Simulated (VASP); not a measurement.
## InGaPdSe2: relaxation of cell and atoms with PBE

Crystal: InGaPdSe2.

```
CELL_PARAMETERS angstrom
5.30594 0.00000 0.00000
0.00000 5.30594 0.00000
0.00000 0.00000 4.49699
ATOMIC_POSITIONS crystal
In 0.50000 0.50000 0.50000
Ga 0.00000 0.00000 0.50000
Pd 0.50000 0.50000 0.00000
Se 0.00000 0.50000 0.50000
Se 0.50000 0.00000 0.50000
```

The cell was generated, and may not be a known phase.

```yaml
Program: VASP 6.6.1
Task: relaxation of cell and atoms
Functional: PBE
Potentials_or_basis: VASP PAW PBE potentials, release 64 (In_d, Ga_d, Pd, Se)
Cutoff: 500 eV
k_mesh: 2 × 2 × 3
Occupations: gaussian, width 0.15 eV
Spin: no spin polarisation
Dipole_correction: no
Further_INCAR_settings: ALGO = Normal; EDIFF = 1e-07; IBRION = 2; EDIFFG = -0.08; NSW = 36; ISIF = 3
```

```yaml
Relaxed_volume: 31.46 Å³/atom
Relaxed_cell: a = 5.504 Å, b = 5.504 Å, c = 5.192 Å, α = 90.00°, β = 90.00°, γ = 90.00°
Space_group_after_relaxing_to_0.1_Å: P4/mmm (No. 123)
Energy_gained_by_relaxing: 308.2 meV/atom
Ionic_steps: 4
Pressure_after_relaxing: 0.1 GPa
Band_gap_on_the_k_mesh: zero (bands 24 and 25 overlap by 1.71 eV)
```

Stress tensor (GPa, compression positive):
```
 0.23  0.00  0.00
 0.00  0.23  0.00
 0.00  0.00 -0.28
```

Step by step:
```tsv
step	energy change (eV)	largest force (eV/Å)	pressure (GPa)	volume (Å³)
1	0.0000	0.0000	14.23	126.60
2	-1.3971	0.0000	-2.22	171.18
3	-1.5395	0.0000	0.45	155.62
4	-1.5411	0.0000	0.06	157.30
```

Final structure:
```yaml
crystal:
  lattice:
    - [5.50422, 0.00000, 0.00000]
    - [0.00000, 5.50422, 0.00000]
    - [0.00000, 0.00000, 5.19209]
  atoms:
    - { symbol: In, position: [0.50000, 0.50000, 0.50000] }
    - { symbol: Ga, position: [0.00000, 0.00000, 0.50000] }
    - { symbol: Pd, position: [0.50000, 0.50000, 0.00000] }
    - { symbol: Se, position: [0.00000, 0.50000, 0.50000] }
    - { symbol: Se, position: [0.50000, 0.00000, 0.50000] }
```

Levels at points of the mesh, in eV from the Fermi level:
```tsv
k point	band 20	band 21	band 22	band 23	band 24	band 25	band 26	band 27	band 28
(0.00, 0.00, 0.00)	-1.59	-1.59	-1.55	-1.13	-1.11	-1.07	2.29	2.38	3.47
(0.50, 0.00, 0.00)	-1.58	-1.11	-1.07	-1.06	-0.16	0.35	1.76	2.41	2.47
(0.50, 0.50, 0.00)	-1.11	-0.98	-0.98	-0.79	0.64	1.28	1.38	1.44	1.61
```

It took 110 s on 1 thread of Intel Xeon 8481C, with other jobs on the host, peak memory 0.25 GiB.

Caveat: the k points lie up to 0.57 Å⁻¹ apart in the final cell, too coarse for converged energies and pressures of a metal; the volume moved by over 15 % at a fixed basis, so the end points are rough; spin-orbit coupling is left out, which moves the levels of the heavy elements.
